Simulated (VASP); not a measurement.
A run of VASP 6.6.1 is set up as follows.

INCAR

```
PREC     = Accurate       # precision mode
ENCUT    = 600            # plane-wave cutoff, eV
EDIFF    = 1E-6           # SCF threshold, eV
ISMEAR   = -1             # smearing method
SIGMA    = 0.06122561905347299 # smearing width, eV
LREAL    = False          # projectors in reciprocal space
LASPH    = True           # aspherical terms in the spheres
NELM     = 120            # most SCF steps
ALGO     = Normal         # electronic algorithm
ISIF     = 2              # what is computed and relaxed
LWAVE    = False          # write WAVECAR
LCHARG   = False          # write CHGCAR
GGA      = PE             # functional
NBANDS   = 22             # bands
GGA_COMPAT= False
```

The input KPOINTS:

```
Automatic mesh
0
Gamma
  13 13 13
```

File POSCAR:

```
Cr2O
1.0
    0.0000000000      2.4276465720      2.4276465720
    2.4276465720      0.0000000000      2.4276465720
    2.4276465720      2.4276465720      0.0000000000
Cr O
2 1
Direct
    0.2500000000      0.2500000000      0.2500000000
    0.7500000000      0.7500000000      0.7500000000
    0.0000000000      0.0000000000      0.0000000000
```

Potentials or basis: VASP PAW PBE potentials, release 64 (Cr_pv, O).

Launch:

```sh
$ cat potpaw_PBE.64/Cr_pv/POTCAR potpaw_PBE.64/O/POTCAR > POTCAR
$ mpirun -np 1 vasp_std > vasp.out
```

Problem. Predict the band gap on the k mesh.

Solution. Zero (bands 15 and 16 overlap by 1.14 eV).

Problem. Estimate the pressure.

Solution. 14.8 GPa.

Caveat: the cell stands under pressure; the run has no spin polarisation. With open d or f shells a metallic result of PBE can be an artefact of self-interaction; +U or a hybrid may open a gap.

Time and hardware: the PBE single point behind this (3 atoms in its input) took 37 s on one MPI rank of AMD EPYC 9R45 (Zen 5). The host was shared with other jobs, which can slow a run.
